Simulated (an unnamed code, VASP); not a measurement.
## Sn: VASP beside the unnamed code

File INCAR:

```
SYSTEM = Sn
PREC = Accurate
ENCUT = 400
EDIFF = 1E-8
ISMEAR = -1
SIGMA = 0.05
LREAL = .False.
LASPH = .True.
NELM = 120
ALGO = Normal
ISIF = 2
LWAVE = .False.
LCHARG = .False.
GGA = PE
LEFG = .True.
NBANDS = 21
GGA_COMPAT = .False.
```

Contents of KPOINTS:

```
Automatic mesh
0
Gamma
  15 15 15
  0 0 0
```

File POSCAR:

```
Sn
1.0
   -2.9158500000      2.9158500000      1.6224630000
    2.9158500000     -2.9158500000      1.6224630000
    2.9158500000      2.9158500000     -1.6224630000
Sn
2
Direct
    0.0000000000      0.0000000000      0.0000000000
    0.7500000000      0.2500000000      0.5000000000
```

Input for the unnamed code:

```yaml
crystal:
  lattice:
    - [-2.91585, 2.91585, 1.622463]
    - [2.91585, -2.91585, 1.622463]
    - [2.91585, 2.91585, -1.622463]
  atoms:
    - { symbol: Sn, position: [0.0, 0.0, 0.0] }
    - { symbol: Sn, position: [0.75, 0.25, 0.5] }
kpoints:
  mp_grid: { grid: [15, 15, 15] }
scf:
  occupations: { method: fermi_dirac, width: 0.05 }
hamiltonian:
  xc: pbe
  pseudopotentials: { kind: paw }
output:
  forces: true
  stress: true
  eigenvalues: true
  efg: { contact_densities: true }
```

Change from the starting cell: zz strain of +2 %, PAW files.

Alike in both runs: task electric field gradients; functional PBE; k mesh 15 × 15 × 15; occupations fermi-dirac, width 0.05 eV; no spin polarisation.

|  | VASP | unnamed code |
| --- | --- | --- |
| version | VASP 6.6.1 | unnamed code |
| potentials or method | VASP PAW PBE potentials, release 64 (Sn_d) | PAW with the unnamed code's default frozen-core files, scalar-relativistic |
| plane-wave cutoff (eV) | 400 | 420 |
| valence electrons in the cell | 28 | 28 |

```csv
,VASP,unnamed code,unnamed code less VASP
pressure (GPa),1.5,1.6,+0.07
"traceless stress, the component that is largest in VASP (GPa)",-1.24,-1.23,+0.004
size of Vzz on the site where it differs most (V/Å²),51.8,52.9,+1.02
```

The functional is the same, so the differences come from potentials, cutoffs and numerics.

Time and hardware:

|  | VASP | unnamed code |
| --- | --- | --- |
| wall time | not given | 16 s |
| run on | 1 core | 1 thread |
| processor | virtual AMD Turin | Arm Neoverse V1 |
| launch command | `mpirun -np 1 vasp_std > vasp.out` | `dft run input.yaml --threads 1 --pin off --max-ram 3072MiB --backend cpu --events-out ev --progress --plain --runs-dir out` |

Each run was timed once on a host shared with other jobs, which can slow it. A time includes anything else that the run computed. The unnamed code was a development build. These times show the scale of the cost.
